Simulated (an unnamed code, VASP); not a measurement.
## Two plane-wave programs on Rh

File INCAR:

```
ALGO = Normal
EDIFF = 1E-7
EDIFFG = -0.005
ENCUT = 500
GGA = PE
GGA_COMPAT = F
IBRION = 2
ISIF = 3
ISMEAR = -1
KPAR = 4
LASPH = T
LCHARG = F
LMAXMIX = 4
LORBIT = 11
LORBMOM = T
LREAL = F
LSORBIT = T
LWAVE = F
MAGMOM = 0 0 0 0 0 0
NELM = 200
NELMIN = 4
NSW = 60
PREC = Accurate
SIGMA = 0.05
```

File KPOINTS:

```
k-points
0
Gamma
  17 17 10
```

The input POSCAR:

```
Rh
1.0
    2.7157318845      0.0000000000      0.0000000000
   -1.3578659422      2.3518928018      0.0000000000
    0.0000000000      0.0000000000      4.3994856529
Rh
2
Direct
    0.3333333333      0.6666666667      0.2500000000
    0.6666666667      0.3333333333      0.7500000000
```

Input for the unnamed code:

```yaml
crystal:
  lattice:
    - [2.7157318845, 0.0, 0.0]
    - [-1.3578659422, 2.3518928018, 0.0]
    - [0.0, 0.0, 4.3994856529]
  atoms:
    - { symbol: Rh, position: [0.3333333333, 0.6666666667, 0.25] }
    - { symbol: Rh, position: [0.6666666667, 0.3333333333, 0.75] }
kpoints:
  mp_grid: { grid: [17, 17, 10] }
scf:
  occupations: { method: fermi_dirac, width: 0.05 }
hamiltonian:
  xc: pbe
  pseudopotentials: { kind: paw_fr }
output:
  forces: true
  stress: true
relax:
  f_tol: 0.005
  max_steps: 40
  cell: {}
magnetization:
  noncollinear: true
  spin_orbit: true
```

Alike in both runs: task relaxation of cell and atoms; functional PBE; k mesh 17 × 17 × 10; occupations fermi-dirac, width 0.05 eV; non-collinear spin, spin-orbit coupling.

|  | VASP | unnamed code |
| --- | --- | --- |
| version | VASP 6.6.1 | unnamed code |
| potentials or method | VASP PAW PBE potentials, release 64 (Rh_pv) | PAW with the unnamed code's default frozen-core files, fully relativistic files with spin-orbit coupling |
| plane-wave cutoff (eV) | 500 | 420 |
| valence electrons in the cell | 30 | 34 |

VASP gave:

* relaxed volume (Å³/atom): 14.13
* relaxed length of the cell vector where the two differ most in proportion (Å): 2.725

Q: Estimate the unnamed code's values.

A: Relaxed volume (Å³/atom): 14.11; relaxed length of the cell vector where the two differ most in proportion (Å): 2.724.

VASP's potentials hold 30 valence electrons a cell and the unnamed code's 34, so a difference there can come from the potentials and not from the codes.

How long it took:

- unnamed code: 41 s of wall time on 2 threads of an Arm Neoverse V2, started by `dft run input.yaml --threads 2 --pin off --max-ram 5120MiB --backend cpu --events-out ev --progress --plain --runs-dir out`.

Each time is that of a single run on a shared host, so it is rough. The unnamed code's time covers its whole relaxation, of 5 steps. The unnamed code was a development build.
